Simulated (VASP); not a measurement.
## Si: single point with LDA

Si:

```
Si
1.0
     2.61130    0.00000    0.00000
    -1.30565    2.26145    0.00000
     0.00000    0.00000    4.54174
Si
2
Direct
  0.33333 0.66667 0.25000
  0.66667 0.33333 0.75000
```

This cell differs from its parent crystal: strain -0.015 along x and y, +0.000 along z.

```json
{"Program": "VASP 6.6.1", "Task": "single point", "Functional": "LDA", "Potentials or basis": "VASP PAW LDA potentials, release 64 (Si)", "Cutoff": "520 eV", "k mesh": "24 × 24 × 14", "Occupations": "gaussian, width 0.15 eV", "Spin": "no spin polarisation"}
```

The pressure is 3.2 GPa and the band gap on the k mesh is zero (bands 4 and 5 overlap by 13.61 eV).

Stress tensor (GPa, compression positive):
```
4.21 0.00 0.00
0.00 4.21 0.00
0.00 0.00 1.18
```

Levels at points of the mesh, in eV from the Fermi level:
```tsv
k point	band 1	band 2	band 3	band 4	band 5	band 6	band 7	band 8
(0.00, 0.00, 0.00)	-15.13	-8.74	-7.68	9.76	9.76	10.27	10.58	10.87
(0.50, 0.00, 0.00)	-8.38	-7.93	-2.21	-1.67	-1.63	-0.17	4.21	6.35
(0.00, 0.00, 0.50)	-13.38	-13.38	0.10	0.10	11.10	11.10	11.10	11.10
(0.50, 0.00, 0.50)	-6.75	-6.75	-6.18	-6.18	5.69	5.69	5.70	5.70
```

Run time: 39 s on 1 thread of Intel(R) Xeon(R) 6975P-C (Granite Rapids) (shared host), peak memory 0.21 GiB.

Caveat: the cell differs from its parent crystal (strain -0.015 along x and y, +0.000 along z); the cell stands under pressure.
